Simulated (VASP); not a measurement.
# Cs2As2RhCl4 (I4/mmm) in VASP: single point with PBE

Aim: the single point of Cs2As2RhCl4 with PBE.

All numbers are computed with VASP 6.6.1; they aren't measurements. Logs are shortened: lines on timing, memory, paths and dates and some standing lists are left out, and cuts for length are marked.

### 1 The cell of the first run

The structure is tetragonal, space group I4/mmm (No. 139). The conventional cell has a = 8.558 Å, b = 8.558 Å, c = 7.455 Å, α = 90.00°, β = 90.00°, γ = 90.00°. As (site symmetry 4mm) has 1 As at 2.19 Å and 1 Rh at 2.63 Å within 2.9 Å. Cl (site symmetry m2m) has 1 Rh at 2.39 Å within 3.2 Å. Cs (site symmetry -4m2) has 8 Cl at 3.61 Å and 2 Cs at 3.73 Å and 4 As at 4.35 Å and 4 Rh at 4.67 Å within 4.7 Å. Within 3.2 Å of Rh (site symmetry 4/mmm) lie 4 Cl at 2.39 Å and 2 As at 2.63 Å.

### 2 Single point, PBE

File INCAR:

```
SYSTEM = Cs2As2RhCl4
  PREC = Accurate
  ENCUT = 500
  EDIFF = 1E-6
  ISMEAR = 0
  SIGMA = 0.1712
  LREAL = .FALSE.
  LASPH = .TRUE.
  NELM = 120
  ALGO = Normal
  ISIF = 2
  LWAVE = .FALSE.
  LCHARG = .FALSE.
  GGA = PE
  NBANDS = 46
  GGA_COMPAT = .FALSE.
```

File KPOINTS:

```
Automatic mesh
0
G
  6 6 6
  0 0 0
```

File POSCAR:

```
Cs2As2RhCl4
1.0
   -4.2789457884      4.2789457884      3.7275338492
    4.2789457884     -4.2789457884      3.7275338492
    4.2789457884      4.2789457884     -3.7275338492
As Cl Cs Rh
2 4 2 1
Direct
    0.3529007104      0.3529007104      0.0000000000
    0.6470992896      0.6470992896      0.0000000000
    0.1973225353      0.1973225353      0.3946450707
    0.1973225353      0.8026774647      0.0000000000
    0.8026774647      0.8026774647      0.6053549293
    0.8026774647      0.1973225353      0.0000000000
    0.7500000000      0.2500000000      0.5000000000
    0.2500000000      0.7500000000      0.5000000000
    0.0000000000      0.0000000000      0.0000000000
```

Potentials or basis: VASP PAW PBE potentials, release 64 (As, Cl, Cs_sv, Rh_pv).

Command:

```bash
cat potpaw_PBE.64/As/POTCAR potpaw_PBE.64/Cl/POTCAR potpaw_PBE.64/Cs_sv/POTCAR potpaw_PBE.64/Rh_pv/POTCAR > POTCAR
mpirun -np 1 vasp_std > vasp.out
```

OUTCAR:

```text
SYSTEM = Cs2As2RhCl4
   PREC = Accurate
   ENCUT = 500
   EDIFF = 1E-6
   ISMEAR = 0
   LREAL = .FALSE.
   LASPH = .TRUE.
   NELM = 120
   ISIF = 2
   GGA = PE

 ion  position               nearest neighbor table
   1  0.353  0.353  0.000-   2 2.19   9 2.63
   2  0.647  0.647  0.000-   1 2.19   9 2.63
   3  0.197  0.197  0.395-   9 2.39
   4  0.197  0.803  0.000-   9 2.39
   5  0.803  0.803  0.605-   9 2.39
   6  0.803  0.197  0.000-   9 2.39
   7  0.750  0.250  0.500-
   8  0.250  0.750  0.500-
   9  0.000  0.000  0.000-   4 2.39   6 2.39   5 2.39   3 2.39   1 2.63   2 2.63

  LATTYP: Found a body centered tetragonal cell.
 ALAT       =     8.5578915768
 C/A-ratio  =     0.8711336936

  Lattice vectors:

 A1 = (  -4.2789457884,   4.2789457884,   3.7275338492)
 A2 = (   4.2789457884,  -4.2789457884,   3.7275338492)
 A3 = (   4.2789457884,   4.2789457884,  -3.7275338492)

Analysis of symmetry for initial positions (statically):
=====================================================================
 Subroutine PRICEL returns:
 Original cell was already a primitive cell.

 Routine SETGRP: Setting up the symmetry group for a
 body centered tetragonal supercell.

 Subroutine GETGRP returns: Found 16 space group operations
 (whereof 16 operations were pure point group operations)
 out of a pool of 16 trial point group operations.

The static configuration has the point symmetry D_4h.

Analysis of symmetry for dynamics (positions and initial velocities):
=====================================================================
 Subroutine PRICEL returns:
 Original cell was already a primitive cell.

 Routine SETGRP: Setting up the symmetry group for a
 body centered tetragonal supercell.

 Subroutine GETGRP returns: Found 16 space group operations
 (whereof 16 operations were pure point group operations)
 out of a pool of 16 trial point group operations.

The dynamic configuration has the point symmetry D_4h.

 Subroutine INISYM returns: Found 16 space group operations
 (whereof 16 operations are pure point group operations),
 and found     1 'primitive' translations

----------------------------------------------------------------------------------------

                                     Primitive cell

  volume of cell :     272.9953

  direct lattice vectors                    reciprocal lattice vectors
    -4.278945788  4.278945788  3.727533849     0.000000000  0.116851212  0.134136944
     4.278945788 -4.278945788  3.727533849     0.116851212  0.000000000  0.134136944
     4.278945788  4.278945788 -3.727533849     0.116851212  0.116851212  0.000000000

  length of vectors
     7.107268302  7.107268302  7.107268302     0.177895828  0.177895828  0.165252568

  position of ions in fractional coordinates (direct lattice)
     0.352900710  0.352900710  0.000000000
     0.647099290  0.647099290  0.000000000
     0.197322535  0.197322535  0.394645071
     0.197322535  0.802677465  0.000000000
     0.802677465  0.802677465  0.605354929
     0.802677465  0.197322535  0.000000000
     0.750000000  0.250000000  0.500000000
     0.250000000  0.750000000  0.500000000
     0.000000000  0.000000000  0.000000000

  ion indices of the primitive-cell ions
   primitive index   ion index
                 1           1
                 2           2
                 3           3
                 4           4
                 5           5
                 6           6
                 7           7
                 8           8
                 9           9

----------------------------------------------------------------------------------------

 KPOINTS: Automatic mesh

Automatic generation of k-mesh.
 Grid dimensions read from file:
 generate k-points for:    6    6    6

 Generating k-lattice:

  Cartesian coordinates                     Fractional coordinates (reciprocal lattice)
     0.000000000  0.019475202  0.022356157     0.166666667  0.000000000 -0.000000000
     0.019475202  0.000000000  0.022356157     0.000000000  0.166666667 -0.000000000
     0.019475202  0.019475202  0.000000000     0.000000000  0.000000000  0.166666667

  Length of vectors
     0.029649305  0.029649305  0.027542095

  Shift w.r.t. Gamma in fractional coordinates (k-lattice)
     0.000000000  0.000000000  0.000000000

 Subroutine IBZKPT returns following result:
 ===========================================

 Found     30 irreducible k-points:

 Following reciprocal coordinates:
            Coordinates               Weight
  0.000000  0.000000  0.000000      1.000000
  0.166667  0.000000 -0.000000      8.000000
  0.333333  0.000000 -0.000000      8.000000
  0.500000  0.000000  0.000000      4.000000
  0.166667  0.166667  0.000000      8.000000
  0.333333  0.166667 -0.000000     16.000000
[... 16 lines left out ...]
 -0.333333 -0.333333  0.166667      8.000000
 -0.166667 -0.333333  0.166667      8.000000
 [... further k-points ...]
   k-points           NKPTS =     30   k-points in BZ     NKDIM =     30   number of bands    NBANDS=     46
   number of dos      NEDOS =    301   number of ions     NIONS =      9
   total plane-waves  NPLWV = 157464
   dimension x,y,z NGX =    54 NGY =   54 NGZ =   54
   dimension x,y,z NGXF=   108 NGYF=  108 NGZF=  108
   ions per type =               2   4   2   1
   NGX,Y,Z   is equivalent  to a cutoff of  12.63, 12.63, 12.63 a.u.
   NGXF,Y,Z  is equivalent  to a cutoff of  25.26, 25.26, 25.26 a.u.
 SYSTEM =  Cs2As2RhCl4
   PREC   = accura    normal or accurate (medium, high low for compatibility)
   ISTART =      0    job   : 0-new  1-cont  2-samecut
   ICHARG =      2    charge: 1-file 2-atom 10-const
   ISPIN  =      1    spin polarized calculation?
   LNONCOLLINEAR =      F non collinear calculations
   LSORBIT =      F    spin-orbit coupling
   LASPH  =      T    aspherical Exc in radial PAW
   ENCUT  =  500.0 eV  36.75 Ry    6.06 a.u.  12.96 12.96 12.96*2*pi/ulx,y,z
   NELM   =    120;   NELMIN=  2; NELMDL= -5     # of ELM steps
   EDIFF  = 0.1E-05   stopping-criterion for ELM
   LREAL  =      F    real-space projection
   EDIFFG = 0.1E-04   stopping-criterion for IOM
   NSW    =      0    number of steps for IOM
   IBRION =     -1    ionic relax: 0-MD 1-quasi-New 2-CG
   NFREE  =      0    steps in history (QN), initial steepest desc. (CG)
   ISIF   =      2    stress and relaxation
   ISYM   =      2    0-nonsym 1-usesym 2-fastsym
   POTIM  = 0.5000    time-step for ionic-motion
   TEBEG  =    0.0;   TEEND  =   0.0 temperature during run
   PSTRESS=    0.0 pullay stress
   NELECT =      71.0000    total number of electrons
   NUPDOWN=      -1.0000    fix difference up-down
   EMIN   =  10.00;   EMAX   =-10.00  energy-range for DOS
   EFERMI =   0.00;   METHOD = LEGACY
   ISMEAR =     0;   SIGMA  =   0.17  broadening in eV -4-tet -1-fermi 0-gaus
   EFERMI_NEDOS =   21; number of points for ismear=-14 and -15
   IALGO  =     38    algorithm
   IMIX   =      4    mixing-type and parameters
     AMIX     =   0.40;   BMIX     =  1.00
     AMIX_MAG =   1.60;   BMIX_MAG =  1.00
  volume/ion in A,a.u.               =      30.33       204.70
  Fermi-wavevector in a.u.,A,eV,Ry     =   1.044983  1.974732 14.857419  1.091989
  Thomas-Fermi vector in A             =   2.179759
   LORBIT       =      0    0 simple, 1 ext, 2 COOP (PROOUT), +10 PAW based schemes
   GGA     = PE    functional components
   LHFCALC =     F    Hartree Fock is set to
   AEXX    =    0.0000 exact exchange contribution
   IVDW    =     0    specifies the selected vdW correction
   LEPSILON=     F    determine dielectric tensor
   LRPA    =     F    only Hartree local field effects (RPA)
 non-spin polarized calculation
 Gauss-broadening in eV      SIGMA  =   0.17
  energy-cutoff  :      500.00
  volume of cell :      273.00
 maximum number of plane-waves:      6974
 NGX is ok and might be reduce to    54

 number of electron      71.0000006 magnetization

 Free energy of the ion-electron system (eV)
  ---------------------------------------------------
  ext. energy  EPLUGINS =         0.00000000
  ---------------------------------------------------
  free energy    TOTEN  =       -33.45313753 eV

  energy without entropy =      -33.45313334  energy(sigma->0) =      -33.45313544

 E-fermi :   2.4144     XC(G=0):  -8.4679

 val. band max:        1.9117096475   @ k =   0.3333   0.0000  -0.0000
 cond. band min:       2.9284304261   @ k =  -0.3333   0.5000   0.3333
 fundamental gap:      1.0167207785
 Fermi energy:         2.4143723855

 k-point     1 :       0.0000    0.0000    0.0000
  band No.  band energies     occupation
      1     -44.0730      2.00000
      2     -44.0730      2.00000
      3     -43.8096      2.00000
      4     -19.3270      2.00000
      5     -19.1251      2.00000
      6     -12.9408      2.00000
[... 38 lines left out ...]
     45       6.7763      0.00000
     46       7.2643      0.00000

 k-point     2 :       0.1667    0.0000   -0.0000
  band No.  band energies     occupation
      1     -44.0730      2.00000
      2     -44.0730      2.00000
      3     -43.8096      2.00000
      4     -19.3138      2.00000
      5     -19.1390      2.00000
      6     -12.9329      2.00000
[... 38 lines left out ...]
     45       7.3330      0.00000
     46       7.6708      0.00000

 k-point     3 :       0.3333    0.0000   -0.0000
  band No.  band energies     occupation
      1     -44.0730      2.00000
      2     -44.0730      2.00000
      3     -43.8096      2.00000
      4     -19.2774      2.00000
      5     -19.1765      2.00000
      6     -12.9156      2.00000
[... 1018 lines left out ...]
     45       7.8482      0.00000
     46       8.3107      0.00000

 k-point    24 :      -0.1667   -0.3333    0.1667
  band No.  band energies     occupation
      1     -44.0730      2.00000
      2     -44.0730      2.00000
      3     -43.8096      2.00000
      4     -19.2288      2.00000
      5     -19.2257      2.00000
      6     -12.9025      2.00000
[... 38 lines left out ...]
     45       7.8624      0.00000
     46       8.1869      0.00000

 [... further k-points ...]

------------------------ aborting loop because EDIFF is reached ----------------------------------------

  FORCE on cell =-STRESS in cart. coord.  units (eV):
  Direction    XX          YY          ZZ          XY          YZ          ZX
  --------------------------------------------------------------------------------------
  -------------------------------------------------------------------------------------
  Total       -0.0106229     -0.0106229      0.2003351      0.0000000     -0.0000000      0.0000000
  in kB       -0.0623446     -0.0623446      1.1757433      0.0000000     -0.0000000      0.0000000
  external PRESSURE =       0.3503514 kB  Pullay stress =       0.0000000 kB

 VOLUME and BASIS-vectors are now :
 -----------------------------------------------------------------------------
  energy-cutoff  :      500.00
  volume of cell :      273.00
      direct lattice vectors                 reciprocal lattice vectors
    -4.278945788  4.278945788  3.727533849     0.000000000  0.116851212  0.134136944
     4.278945788 -4.278945788  3.727533849     0.116851212  0.000000000  0.134136944
     4.278945788  4.278945788 -3.727533849     0.116851212  0.116851212  0.000000000

 POSITION                                       TOTAL-FORCE (eV/Angst)
 -----------------------------------------------------------------------------------
      0.00000      0.00000      2.63090         0.000000     -0.000000     -0.072279
      0.00000      0.00000      4.82417         0.000000     -0.000000      0.072279
      1.68866      1.68866     -0.00000        -0.009439     -0.009439     -0.000000
      2.59028     -2.59028      3.72753         0.009439     -0.009439     -0.000000
      2.59028      2.59028      3.72753         0.009439      0.009439     -0.000000
     -2.59028      2.59028      3.72753        -0.009439      0.009439     -0.000000
      0.00000      4.27895      1.86377         0.000000     -0.000000     -0.000000
      4.27895      0.00000      1.86377         0.000000     -0.000000     -0.000000
      0.00000      0.00000      0.00000         0.000000     -0.000000     -0.000000
 -----------------------------------------------------------------------------------
    total drift:                               -0.000000     -0.000000      0.000000

  FREE ENERGIE OF THE ION-ELECTRON SYSTEM (eV)
  ---------------------------------------------------
  free  energy   TOTEN  =       -33.4531375275 eV

  energy  without entropy=      -33.4531333443  energy(sigma->0) =      -33.45313544
```

Run time: 8.1 min. Hardware: 1 thread of Intel Xeon 8481C, shared host; peak memory 0.62 GiB.

Results:

```
Free energy            : -33.4531 eV
Pressure               : 0.0 GPa
Largest force          : 0.072 eV/Å
Band gap on the k mesh : zero (an odd number of electrons rules out a gap without spin polarisation)
```

Forces on the atoms (eV/Å):
```
As   0.000  0.000 -0.072
As   0.000  0.000  0.072
Cl  -0.009 -0.009  0.000
Cl   0.009 -0.009  0.000
Cl   0.009  0.009  0.000
Cl  -0.009  0.009  0.000
Cs   0.000  0.000  0.000
Cs   0.000  0.000  0.000
Rh   0.000  0.000  0.000
```

Levels at points of the mesh, in eV from the Fermi level:
```tsv
k point	band 33	band 34	band 35	band 36	band 37	band 38
(0.00, 0.00, 0.00)	-1.30	-1.30	-0.97	0.92	1.02	1.32
(0.50, 0.00, 0.00)	-1.43	-1.09	-1.07	-0.95	0.57	0.66
(0.50, 0.50, 0.00)	-1.37	-1.09	-1.04	0.90	1.03	1.10
(0.50, 0.50, 0.50)	-1.17	-1.11	-1.11	0.98	1.12	1.12
```

Caveat: spin-orbit coupling is left out, which moves the levels of the heavy elements; an odd number of electrons without spin polarisation forces a metal; a magnetic or distorted state may lie lower.

The gap in the log of VASP goes by the Fermi energy; the results here count the filled bands.